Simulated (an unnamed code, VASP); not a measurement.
## TaH5: VASP beside the unnamed code

```
CELL_PARAMETERS angstrom
0.00000 3.03121 3.03121
3.03121 0.00000 3.03121
3.03121 3.03121 0.00000
ATOMIC_POSITIONS crystal
Ta 0.00000 0.00000 0.00000
H 0.75000 0.75000 0.75000
H 0.37500 0.37500 0.87500
H 0.37500 0.87500 0.37500
H 0.87500 0.37500 0.37500
H 0.37500 0.37500 0.37500
```

Change from the starting cell: species swapped into the ZrCu5 type (F-43m, No. 216).

Alike in both runs: task relaxation of cell and atoms; functional PBE; k mesh 6 × 6 × 6; occupations gaussian, width 0.1 eV; no spin polarisation.

|  | VASP | unnamed code |
| --- | --- | --- |
| version | VASP 6.6.1 | unnamed code |
| potentials or method | VASP PAW PBE potentials, release 64 (Ta_pv, H), cutoff 600 eV | scalar-relativistic, plane waves, PAW |
| valence electrons in the cell | 16 | 18 |

|  | VASP | unnamed code | unnamed code less VASP |
| --- | --- | --- | --- |
| gap on the k mesh at the Fermi level, each at its own relaxed structure (eV) | none | none | - |
| relaxed volume (Å³/atom) | 5.14 | 5.12 | -0.020 |
| relaxed length of the cell vector where the two differ most in proportion (Å) | 3.520 | 3.516 | -0.0045 |

A gap of «none» marks a metal or a gap that the smearing closes. VASP's potentials hold 16 valence electrons a cell and the unnamed code's 18, so a difference there can come from the potentials and not from the codes.

Neither program's run includes spin-orbit coupling. Noted on VASP's run: the volume moved by over 15 %.

Run times:

|  | VASP | unnamed code |
| --- | --- | --- |
| wall time | not given | 8.8 s |
| run on | 1 core | 1 thread |
| processor | Intel Xeon 8259CL | Arm Neoverse V2 |
| launch command | `mpirun -np 1 vasp_std > vasp.out` | `dft run input.yaml --threads 1 --pin off --max-ram 2560MiB --backend cpu --events-out ev --progress --plain --runs-dir out` |

Each run was timed once on a host shared with other jobs, which can slow it. The unnamed code's time covers its whole relaxation, of 8 steps. The unnamed code was a development build.
